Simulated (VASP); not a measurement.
YbNiPt2: single point with PBEsol

The system is YbNiPt2.

```xyz
8
Lattice="4.0963 0.0000 0.0000 2.0481 -5.0131 0.0000 0.0000 0.0000 -6.9187" Properties=species:S:1:pos:R:3 pbc="T T T"
Yb    2.0481   -0.6427   -5.1890
Yb    4.0963   -4.3704   -1.7297
Ni    4.0963   -2.8635   -5.1890
Ni    2.0481   -2.1496   -1.7297
Pt    2.0481   -3.4992   -6.5451
Pt    4.0963   -1.5140   -3.0857
Pt    4.0963   -1.5140   -0.3736
Pt    2.0481   -3.4992   -3.8330
```

| Property | Result |
| --- | --- |
| Program | VASP 6.6.1 |
| Task | single point |
| Functional | PBEsol |
| Potentials or basis | VASP PAW PBE potentials, release 64 (Yb, Ni, Pt) |
| Cutoff | 690 eV |
| k mesh | 5 × 5 × 3 |
| Occupations | gaussian, width 0.0386 eV |
| Spin | no spin polarisation |

* Pressure: -8.2 GPa
* Largest force: 0.154 eV/Å
* Band gap on the k mesh: zero (bands 54 and 55 overlap by 0.11 eV)

Forces on the atoms (eV/Å):
```
Yb   0.000 -0.089  0.000
Yb   0.000  0.089  0.000
Ni   0.000  0.154  0.000
Ni   0.000 -0.154  0.000
Pt   0.000 -0.048 -0.052
Pt   0.000  0.048 -0.052
Pt   0.000  0.048  0.052
Pt   0.000 -0.048  0.052
```

Stress tensor (GPa, compression positive):
```
 -7.68   0.00   0.00
  0.00 -11.60   0.00
  0.00   0.00  -5.18
```

Levels at points of the mesh, in eV from the Fermi level:
| k point | band 50 | band 51 | band 52 | band 53 | band 54 | band 55 | band 56 | band 57 | band 58 | band 59 |
| --- | --- | --- | --- | --- | --- | --- | --- | --- | --- | --- |
| (0.00, 0.00, 0.00) | -0.12 | -0.10 | -0.10 | -0.09 | 0.02 | 0.54 | 0.55 | 1.45 | 2.07 | 2.14 |

Run time: 6.2 min on 4 MPI ranks on Intel(R) Xeon(R) Platinum 8375C CPU @ 2.90GHz (Ice Lake) (shared host), peak memory 0.67 GiB a rank.

Caveat: the stress differs along the axes, from -12 to -5 GPa; the PAW data sets were made with another functional, which shifts forces and pressure a little; spin-orbit coupling is left out, which moves the levels of the heavy elements. Spin polarisation is off, so any magnetic state and its effect on volume and gap are missing.
